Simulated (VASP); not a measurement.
Wanted: the native input for a VASP 6.6.1 run.

* Task: single point
* Functional: LDA
* Potentials or basis: VASP PAW LDA potentials, release 64 (Ti_sv, N)
* Cutoff: 520 eV
* k mesh: 7 × 7 × 1
* Occupations: fermi-dirac, width 0.01 eV
* Spin: no spin polarisation
* Dipole correction: yes
* Further INCAR settings: ALGO = Normal; EDIFF = 1e-06; NBANDS = 34; NELMDL = -8

The structure of TiN lies in POSCAR:

```
TiN
1.0
    2.9967185387      0.0000000000      0.0000000000
    1.4983592693      2.5952343825      0.0000000000
    0.0000000000      0.0000000000     16.1170261021
Ti N
3 3
Direct
    0.0000000000      0.0000000000      0.3102309302
    0.6666666667      0.6666666667      0.4620461860
    0.3333333333      0.3333333333      0.6138614419
    0.3333333333      0.3333333333      0.3861385581
    1.0000000000      0.0000000000      0.5379538140
    0.6666666667      0.6666666667      0.6897690698
```

One way to write it, as run:

INCAR

```
SYSTEM = TiN
PREC = Accurate
ENCUT = 520
EDIFF = 1E-6
ISMEAR = -1
SIGMA = 0.01
LREAL = .FALSE.
LASPH = .TRUE.
NELM = 120
ALGO = Normal
ISIF = 2
LWAVE = .FALSE.
LCHARG = .TRUE.
LDIPOL = .TRUE.
IDIPOL = 3
DIPOL = 0.5 0.5 0.500
GGA = CA
LELF = .TRUE.
LVHAR = .TRUE.
LVACPOTAV = .TRUE.
NBANDS = 34
GGA_COMPAT = .FALSE.
NELMDL = -8
```

KPOINTS

```
Automatic mesh
0
G
  7 7 1
  0 0 0
```

Potentials or basis: VASP PAW LDA potentials, release 64 (Ti_sv, N).

Command:

```bash
$ cat potpaw_LDA.64/Ti_sv/POTCAR potpaw_LDA.64/N/POTCAR > POTCAR
$ mpirun -np 1 vasp_std > vasp.out
```

It gave:

The largest force is 5.351 eV/Å. The band gap on the k mesh is zero (an odd number of electrons rules out a gap without spin polarisation).

Caveat: an odd number of electrons without spin polarisation forces a metal; a magnetic or distorted state may lie lower.

It took 68 s on 1 thread of Intel(R) Xeon(R) Processor (Emerald Rapids) (shared host), peak memory 0.21 GiB.
